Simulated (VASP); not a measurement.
Wanted: the native input for a VASP 6.6.1 run.

```
Task                   : relaxation of cell and atoms
Functional             : PBE
Potentials or basis    : VASP PAW PBE potentials, release 64 (Zn, O)
Cutoff                 : 600 eV
k mesh                 : 6 × 6 × 4
Occupations            : gaussian, width 0.01 eV
Spin                   : no spin polarisation
Dipole correction      : no
Further INCAR settings : ALGO = Normal; EDIFF = 1e-07; IBRION = 2; EDIFFG = -0.01; NSW = 80; ISIF = 3
```

The structure of ZnO lies in POSCAR:

```
ZnO
1.0
    1.6250000000     -2.8145825623      0.0000000000
    1.6250000000      2.8145825623      0.0000000000
    0.0000000000      0.0000000000      5.2070000000
Zn O
2 2
Direct
    0.3333333333      0.6666666667      0.0000000000
    0.6666666667      0.3333333333      0.5000000000
    0.3333333333      0.6666666667      0.3820000000
    0.6666666667      0.3333333333      0.8820000000
```

These files were run (other wordings do the same):

INCAR

```
SYSTEM = ZnO
  PREC = Accurate
  ENCUT = 600
  EDIFF = 1E-7
  ISMEAR = 0
  SIGMA = 0.01
  LREAL = .False.
  LASPH = .True.
  NELM = 120
  ALGO = Normal
  ISIF = 3
  LWAVE = .False.
  LCHARG = .False.
  GGA = PE
  IBRION = 2
  NSW = 80
  EDIFFG = -0.01
  GGA_COMPAT = .False.
  NELMIN = 4
```

KPOINTS

```
regular mesh
0
Gamma
  6 6 4
  0 0 0
```

Potentials or basis: VASP PAW PBE potentials, release 64 (Zn, O).

Launch:

```console
$ cat potpaw_PBE.64/Zn/POTCAR potpaw_PBE.64/O/POTCAR > POTCAR
$ mpirun -np 1 vasp_std > vasp.out
```

It gave:

```yaml
Relaxed_volume: 12.40 Å³/atom
Relaxed_cell: a = 3.286 Å, b = 3.286 Å, c = 5.302 Å, α = 90.00°, β = 90.00°, γ = 120.00°
Space_group_after_relaxing_to_0.1_Å: P6_3mc (No. 186)
Energy_gained_by_relaxing: 8.5 meV/atom
Ionic_steps: 9
Pressure_after_relaxing: 0.0 GPa
Band_gap_on_the_k_mesh: 0.72 eV
```

Caveat: semilocal functionals underestimate gaps, and a narrow one can read as zero.

Run time: 3.1 min on 1 thread of Intel Xeon 8481C, on a shared host, peak memory 0.19 GiB.
